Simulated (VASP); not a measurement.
Set up this calculation in VASP 6.6.1, as the native input.

```
Task                   : single point
Functional             : r2SCAN
Potentials or basis    : VASP PAW PBE potentials, release 64 (Ta_pv, N)
Cutoff                 : 520 eV
k mesh                 : 18 × 18 × 16
Occupations            : gaussian, width 0.15 eV
Spin                   : no spin polarisation
Dipole correction      : no
Further INCAR settings : ALGO = Normal; EDIFF = 1e-06; NBANDS = 15
```

The system is TaN.

```
Ta N
1.0
     2.93800    0.00000    0.00000
    -1.46900    2.54438    0.00000
     0.00000    0.00000    2.88300
Ta N
1 1
Cartesian
  0.0000 1.6391 1.3929
  0.0000 0.0000 0.0000
```

This cell differs from its parent crystal: all Ta atoms moved +0.075 Å, as atom 1 towards its neighbour atom 2 (N) at 2.226 Å.

The input as run:

POSCAR

```
TaN
1.0
    2.9379988584      0.0000000000      0.0000000000
   -1.4689994292      2.5443816477      0.0000000000
    0.0000000000      0.0000000000      2.8830000000
Ta N
1 1
Direct
    0.3221025679      0.6442051359      0.4831538519
    0.0000000000      0.0000000000      0.0000000000
```

INCAR.step1

```
ALGO = Normal
EDIFF = 1E-4
ENCUT = 520
GGA = PE
ISMEAR = 0
LASPH = True
LCHARG = False
LREAL = False
LWAVE = True
NBANDS = 15
NELM = 60
PREC = Accurate
SIGMA = 0.15
```

INCAR.step2

```
ALGO = Normal
EDIFF = 1E-6
ENCUT = 520
ISIF = 2
ISMEAR = 0
ISTART = 1
LASPH = True
LCHARG = False
LMIXTAU = True
LREAL = False
LWAVE = False
METAGGA = R2SCAN
NBANDS = 15
NELM = 60
PREC = Accurate
SIGMA = 0.15
```

KPOINTS

```
k-points
0
Gamma
  18 18 16
```

Potentials or basis: VASP PAW PBE potentials, release 64 (Ta_pv, N).

Run with:

```console
$ cat potpaw_PBE.64/Ta_pv/POTCAR potpaw_PBE.64/N/POTCAR > POTCAR
$ cp INCAR.step1 INCAR
$ mpirun -np 1 vasp_std > vasp.out
$ cp INCAR.step2 INCAR
$ mpirun -np 1 vasp_std > vasp.out
```

It gave:

| Property | Result |
| --- | --- |
| Pressure | 2.4 GPa |
| Largest force | 1.065 eV/Å |
| Band gap on the k mesh | zero (bands 8 and 9 overlap by 0.27 eV) |

Caveat: the cell differs from its parent crystal (all Ta atoms moved +0.075 Å, as atom 1 towards its neighbour atom 2 (N) at 2.226 Å); the PAW data sets were made with another functional, which shifts forces and pressure a little; spin-orbit coupling is left out, which moves the levels of the heavy elements.

Run time: 15 min on 1 thread of Intel(R) Xeon(R) Platinum 8259CL CPU @ 2.50GHz (Skylake/Cascade Lake), with other jobs on the host, peak memory 0.54 GiB.
